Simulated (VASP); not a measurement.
# MoS2 in VASP: a series of runs, part 2 of 2

VASP 6.6.1. Earlier steps stand in the parts before.

## (3) Relaxation of the atoms, PBEsol

INCAR

```
PREC     = Accurate       # precision mode
ENCUT    = 450            # plane-wave cutoff, eV
EDIFF    = 1E-7           # SCF threshold, eV
ISMEAR   = -1             # smearing method
SIGMA    = 0.05           # smearing width, eV
LREAL    = False          # projectors in reciprocal space
LASPH    = True           # aspherical terms in the spheres
NELM     = 120            # most SCF steps
ALGO     = Normal         # electronic algorithm
ISIF     = 2              # what is computed and relaxed
LWAVE    = False          # write WAVECAR
LCHARG   = False          # write CHGCAR
GGA      = PS             # functional
IBRION   = 2              # ionic algorithm
NSW      = 100            # ionic steps
EDIFFG   = -0.03          # ionic threshold
GGA_COMPAT= False        
NELMIN   = 4            
NELMDL   = -8
```

KPOINTS

```
regular mesh
0
Gamma
  9 9 1
```

POSCAR

```
MoS2
1.0
    3.0149260000      0.0000000000      0.0000000000
   -1.5074630000      2.6110030000      0.0000000000
    0.0000000000      0.0000000000     18.0000000000
Mo S
1 2
Direct
    0.3333330000      0.6666670000      0.5000000000
    0.6666670000      0.3333330000      0.5865770000
    0.6666670000      0.3333330000      0.4134230000
```

Potentials or basis: VASP PAW PBE potentials, release 64 (Mo_sv, S).

Run with:

```console
$ cat potpaw_PBE.64/Mo_sv/POTCAR potpaw_PBE.64/S/POTCAR > POTCAR
$ mpirun -np 1 vasp_std > vasp.out
```

OUTCAR:

```text
PREC = Accurate
   ENCUT = 450
   EDIFF = 1E-7
   ISMEAR = -1
   LREAL = False
   LASPH = True
   NELM = 120
   ISIF = 2
   GGA = PS
   IBRION = 2
   NSW = 100
   EDIFFG = -0.03
   NELMIN = 4
   NELMDL = -8

 ion  position               nearest neighbor table
   1  0.333  0.667  0.500-   2 2.34   3 2.34   2 2.34   3 2.34   2 2.34   3 2.34
   2  0.667  0.333  0.587-   1 2.34   1 2.34   1 2.34
   3  0.667  0.333  0.413-   1 2.34   1 2.34   1 2.34

  LATTYP: Found a hexagonal cell.
 ALAT       =     3.0149260000
 C/A-ratio  =     5.9702957884

  Lattice vectors:

 A1 = (   3.0149260000,   0.0000000000,   0.0000000000)
 A2 = (  -1.5074630000,   2.6110030000,   0.0000000000)
 A3 = (   0.0000000000,   0.0000000000,  18.0000000000)

Analysis of symmetry for initial positions (statically):
=====================================================================
 Subroutine PRICEL returns:
 Original cell was already a primitive cell.

 Routine SETGRP: Setting up the symmetry group for a
 hexagonal supercell.

 Subroutine GETGRP returns: Found 12 space group operations
 (whereof 12 operations were pure point group operations)
 out of a pool of 24 trial point group operations.

The static configuration has the point symmetry D_3h.

Analysis of symmetry for dynamics (positions and initial velocities):
=====================================================================
 Subroutine PRICEL returns:
 Original cell was already a primitive cell.

 Routine SETGRP: Setting up the symmetry group for a
 hexagonal supercell.

 Subroutine GETGRP returns: Found 12 space group operations
 (whereof 12 operations were pure point group operations)
 out of a pool of 24 trial point group operations.

The dynamic configuration has the point symmetry D_3h.

 Subroutine INISYM returns: Found 12 space group operations
 (whereof 12 operations are pure point group operations),
 and found     1 'primitive' translations

----------------------------------------------------------------------------------------

                                     Primitive cell

  volume of cell :     141.6957

  direct lattice vectors                    reciprocal lattice vectors
     3.014926000  0.000000000  0.000000000     0.331683099  0.191497291  0.000000000
    -1.507463000  2.611003000  0.000000000     0.000000000  0.382994581  0.000000000
     0.000000000  0.000000000 18.000000000     0.000000000  0.000000000  0.055555556

  length of vectors
     3.014926000  3.014926427 18.000000000     0.382994635  0.382994581  0.055555556

  position of ions in fractional coordinates (direct lattice)
     0.333333000  0.666667000  0.500000000
     0.666667000  0.333333000  0.586577000
     0.666667000  0.333333000  0.413423000

  ion indices of the primitive-cell ions
[... 92 lines left out ...]
   LEPSILON=     F    determine dielectric tensor
   LRPA    =     F    only Hartree local field effects (RPA)
 conjugate gradient relaxation of ions
 non-spin polarized calculation
  energy-cutoff  :      450.00
  volume of cell :      141.70
 maximum number of plane-waves:      3089
 NGX is ok and might be reduce to    24
   NGX = 11   NGY = 11   NGZ = 63

--------------------------------------- Ionic step        1  -------------------------------------------

 number of electron      26.0000003 magnetization

 Free energy of the ion-electron system (eV)
  ---------------------------------------------------
  ext. energy  EPLUGINS =         0.00000000
  ---------------------------------------------------
  free energy    TOTEN  =       -23.21673969 eV

  energy without entropy =      -23.21673969  energy(sigma->0) =      -23.21673969

------------------------ aborting loop because EDIFF is reached ----------------------------------------

  FORCE on cell =-STRESS in cart. coord.  units (eV):
  Direction    XX          YY          ZZ          XY          YZ          ZX
  --------------------------------------------------------------------------------------
  -------------------------------------------------------------------------------------
  Total        5.1699985      5.1700004      3.0223842      0.0000000      0.0000000     -0.0000000
  in kB       58.4580688     58.4580909     34.1746218      0.0000000      0.0000000     -0.0000000
  external PRESSURE =      50.3635939 kB  Pullay stress =       0.0000000 kB

 VOLUME and BASIS-vectors are now :
 -----------------------------------------------------------------------------
  energy-cutoff  :      450.00
  volume of cell :      141.70
      direct lattice vectors                 reciprocal lattice vectors
     3.014926000  0.000000000  0.000000000     0.331683099  0.191497291  0.000000000
    -1.507463000  2.611003000  0.000000000     0.000000000  0.382994581  0.000000000
     0.000000000  0.000000000 18.000000000     0.000000000  0.000000000  0.055555556

 POSITION                                       TOTAL-FORCE (eV/Angst)
 -----------------------------------------------------------------------------------
     -0.00000      1.74067      9.00000        -0.000000      0.000000      0.000000
      1.50746      0.87033     10.55839         0.000000      0.000000      0.984869
      1.50746      0.87033      7.44161         0.000000      0.000000     -0.984869
 -----------------------------------------------------------------------------------
    total drift:                                0.001200     -0.000687      0.000000

  FREE ENERGIE OF THE ION-ELECTRON SYSTEM (eV)
  ---------------------------------------------------
  free  energy   TOTEN  =       -23.2167396888 eV

  energy  without entropy=      -23.2167396882  energy(sigma->0) =      -23.21673969

--------------------------------------- Ionic step        2  -------------------------------------------

 number of electron      26.0000002 magnetization

 Free energy of the ion-electron system (eV)
  ---------------------------------------------------
  ext. energy  EPLUGINS =         0.00000000
  ---------------------------------------------------
  free energy    TOTEN  =       -23.26135208 eV

  energy without entropy =      -23.26135208  energy(sigma->0) =      -23.26135208

 E-fermi :  -0.1831     XC(G=0):  -4.4981

 val. band max:       -1.0287765745   @ k =   0.3333   0.3333   0.0000
 cond. band min:       0.7525232232   @ k =   0.2222   0.1111   0.0000
 fundamental gap:      1.7812997977
 Fermi energy:        -0.1830611310

 k-point     1 :       0.0000    0.0000    0.0000
  band No.  band energies     occupation
      1     -61.6454      2.00000
      2     -35.9525      2.00000
      3     -35.4959      2.00000
      4     -35.4959      2.00000
      5     -15.6758      2.00000
      6     -14.3839      2.00000
[... 217 lines left out ...]
      4     -35.8018      2.00000
      5     -13.0183      2.00000
      6     -12.7873      2.00000
[... 9 lines left out ...]
     16       2.8321      0.00000
     17       4.6348      0.00000

------------------------ aborting loop because EDIFF is reached ----------------------------------------

  FORCE on cell =-STRESS in cart. coord.  units (eV):
  Direction    XX          YY          ZZ          XY          YZ          ZX
  --------------------------------------------------------------------------------------
  -------------------------------------------------------------------------------------
  Total        3.9769554      3.9769569     -0.1226264      0.0000000      0.0000000      0.0000000
  in kB       44.9681236     44.9681406     -1.3865575      0.0000000      0.0000000      0.0000000
  external PRESSURE =      29.5165689 kB  Pullay stress =       0.0000000 kB

 VOLUME and BASIS-vectors are now :
 -----------------------------------------------------------------------------
  energy-cutoff  :      450.00
  volume of cell :      141.70
      direct lattice vectors                 reciprocal lattice vectors
     3.014926000  0.000000000  0.000000000     0.331683099  0.191497291  0.000000000
    -1.507463000  2.611003000  0.000000000     0.000000000  0.382994581  0.000000000
     0.000000000  0.000000000 18.000000000     0.000000000  0.000000000  0.055555556

 POSITION                                       TOTAL-FORCE (eV/Angst)
 -----------------------------------------------------------------------------------
     -0.00000      1.74067      9.00000        -0.000000      0.000000      0.000000
      1.50746      0.87033     10.60590         0.000000     -0.000000     -0.024076
      1.50746      0.87033      7.39410         0.000000     -0.000000      0.024076
 -----------------------------------------------------------------------------------
    total drift:                                0.001195     -0.000685      0.000000

  FREE ENERGIE OF THE ION-ELECTRON SYSTEM (eV)
  ---------------------------------------------------
  free  energy   TOTEN  =       -23.2613520839 eV

  energy  without entropy=      -23.2613520796  energy(sigma->0) =      -23.26135208

 reached required accuracy - stopping structural energy minimisation
```

It took 80 s on 1 thread of Intel Xeon (Emerald Rapids), shared host; peak memory 0.26 GiB.

Results:

```
Free energy                  : -23.2614 eV
Energy gained by relaxing    : 14.9 meV/atom
Ionic steps                  : 2
Largest force after relaxing : 0.024 eV/Å
Band gap on the k mesh       : 1.78 eV (least direct gap 2.35 eV)
```

Forces on the atoms (eV/Å):
```
Mo   0.000  0.000  0.000
S    0.000  0.000 -0.024
S    0.000  0.000  0.024
```

Step by step:
```csv
step,energy change (eV),largest force (eV/Å),pressure (GPa)
1,0.0000,0.9849,5.04
2,-0.0446,0.0241,2.95
```

Final structure:
```
Mo S
1.0
     3.01493    0.00000    0.00000
    -1.50746    2.61100    0.00000
     0.00000    0.00000   18.00000
Mo S
1 2
Direct
  0.33333 0.66667 0.50000
  0.66667 0.33333 0.58922
  0.66667 0.33333 0.41078
```

Caveat: there is no dipole correction, which matters where the two faces differ; the PAW data sets were made with another functional, which shifts forces and pressure a little.
